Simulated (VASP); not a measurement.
Here is a VASP 6.6.1 calculation.

INCAR

```
SYSTEM = Cl
PREC = Accurate ; ENCUT = 520
EDIFF = 1E-6 ; ISMEAR = 0
SIGMA = 0.012 ; LREAL = .False.
LASPH = .True. ; NELM = 80
ALGO = Normal ; ISIF = 2
LWAVE = .False. ; LCHARG = .True.
GGA = PE ; LELF = .True.
LVHAR = .True. ; NBANDS = 22
```

File KPOINTS:

```
Automatic mesh
0
Gamma
  7 7 4
  0 0 0
```

POSCAR

```
Cl
1.0
    3.1450000000     -2.2500000000      0.0000000000
    3.1450000000      2.2500000000      0.0000000000
    0.0000000000      0.0000000000      8.2100000000
Cl
4
Direct
    0.3700000000      0.6300000000      0.4000000000
    0.1300000000      0.8700000000      0.9000000000
    0.6300000000      0.3700000000      0.6000000000
    0.8700000000      0.1300000000      0.1000000000
```

Potentials or basis: VASP PAW PBE potentials, release 64 (Cl).

Command:

```console
$ cat potpaw_PBE.64/Cl/POTCAR > POTCAR
$ mpirun -np 1 vasp_std > vasp.out
```

Task: What does it give for the band gap on the k mesh?

Result: 2.54 eV (least direct gap 2.59 eV).

Task: Predict the pressure.

Result: 0.3 GPa.

Forces in eV/Å, atoms in the order of the input:
```
Cl   0.000 -0.160  0.070
Cl   0.000  0.160  0.070
Cl   0.000  0.160 -0.070
Cl   0.000 -0.160 -0.070
```

Caveat: this functional lacks dispersion, which holds the molecules together, so the pressure and a relaxed volume are unreliable. A k mesh can miss the band edges.

Cost: the PBE single point behind this (4 atoms in its input) took 1.9 min (wall time) on one MPI rank of Intel Xeon 8259CL. The host was shared with other jobs.
